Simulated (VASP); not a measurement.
Write the native input for VASP 6.6.1 that does the following.

* Task: single point
* Functional: PBE
* Potentials or basis: VASP PAW PBE potentials, release 64 (Ge_d, Sb, Te)
* Cutoff: 500 eV
* k mesh: 10 × 10 × 2
* Occupations: gaussian, width 0.05 eV
* Spin: no spin polarisation
* Dipole correction: no
* Further INCAR settings: ALGO = Normal; EDIFF = 1e-06; NBANDS = 44

The structure of Ge2Sb2Te5 lies in POSCAR:

```
Ge2Sb2Te5
1.0
    4.1938367911      0.0000000000      0.0000000000
   -2.0969183955      3.6319692004      0.0000000000
    0.0000000000      0.0000000000     17.7871256588
Ge Sb Te
2 2 5
Direct
    0.3333333333      0.6666666667      0.4432592613
    0.6666666667      0.3333333333      0.5567407387
    0.3333333333      0.6666666667      0.1132175496
    0.6666666667      0.3333333333      0.8867824504
    0.0000000000      0.0000000000      0.0000000000
    0.3333333333      0.6666666667      0.7900866460
    0.6666666667      0.3333333333      0.2099133540
    0.0000000000      0.0000000000      0.3622484120
    0.0000000000      0.0000000000      0.6377515880
```

These files were run (other wordings do the same):

INCAR

```
SYSTEM = Ge2Sb2Te5
ALGO = Normal
EDIFF = 1E-6
ENCUT = 500
GGA = PE
GGA_COMPAT = .False.
ISIF = 2
ISMEAR = 0
LASPH = .True.
LCHARG = .True.
LELF = .True.
LREAL = .False.
LVHAR = .True.
LWAVE = .False.
NBANDS = 44
NELM = 120
PREC = Accurate
SIGMA = 0.05
```

KPOINTS

```
k-points
0
Gamma
  10 10 2
  0 0 0
```

Potentials or basis: VASP PAW PBE potentials, release 64 (Ge_d, Sb, Te).

Command:

```sh
$ cat potpaw_PBE.64/Ge_d/POTCAR potpaw_PBE.64/Sb/POTCAR potpaw_PBE.64/Te/POTCAR > POTCAR
$ mpirun -np 1 vasp_std > vasp.out
```

It gave:

```yaml
Pressure: 1.7 GPa
Largest_force: 0.218 eV/Å
Band_gap_on_the_k_mesh: 0.14 eV (least direct gap 0.45 eV)
```

Caveat: spin-orbit coupling is left out, which moves the levels of the heavy elements.

Wall time 6.9 min on 1 thread of Oxide Virtual Turin-like Processor (shared host), peak memory 0.5 GiB.
